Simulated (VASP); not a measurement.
**HfS2: single point with PBE+D3(BJ)**

System: HfS2, a slab with vacuum.

```
CELL_PARAMETERS angstrom
3.47400 0.00000 0.00000
-1.73700 3.00857 0.00000
0.00000 0.00000 32.00000
ATOMIC_POSITIONS crystal
Hf 0.00000 0.00000 0.50000
S 0.33333 0.66667 0.54784
S 0.66667 0.33333 0.45216
```

* Program: VASP 6.6.1
* Task: single point
* Functional: PBE
* Dispersion: D3(BJ)
* Potentials or basis: VASP PAW PBE potentials, release 64 (Hf_pv, S)
* Cutoff: 400 eV
* k mesh: 9 × 9 × 1
* Occupations: gaussian, width 0.02 eV
* Spin: no spin polarisation

```
Largest force              : 0.241 eV/Å
Band gap on the k mesh     : 0.65 eV (least direct gap 1.71 eV)
Dispersion energy per atom : -0.246 eV
```

Forces on the atoms (eV/Å):
```
Hf   0.000  0.000  0.000
S    0.000  0.000 -0.241
S    0.000  0.000  0.241
```

Levels at points of the mesh, in eV from the valence-band top:
| k point | band 7 | band 8 | band 9 | band 10 | band 11 | band 12 | band 13 | band 14 | band 15 | band 16 |
| --- | --- | --- | --- | --- | --- | --- | --- | --- | --- | --- |
| (0.00, 0.00, 0.00) | -2.54 | -2.54 | -1.50 | 0.00 | 0.00 | 1.98 | 1.98 | 2.20 | 5.20 | 5.41 |

Wall time 79 s on 1 thread of Intel Xeon 8481C (shared host), peak memory 0.33 GiB.

Caveat: semilocal functionals underestimate gaps, and a narrow one can read as zero; spin-orbit coupling is left out, which moves the levels of the heavy elements.
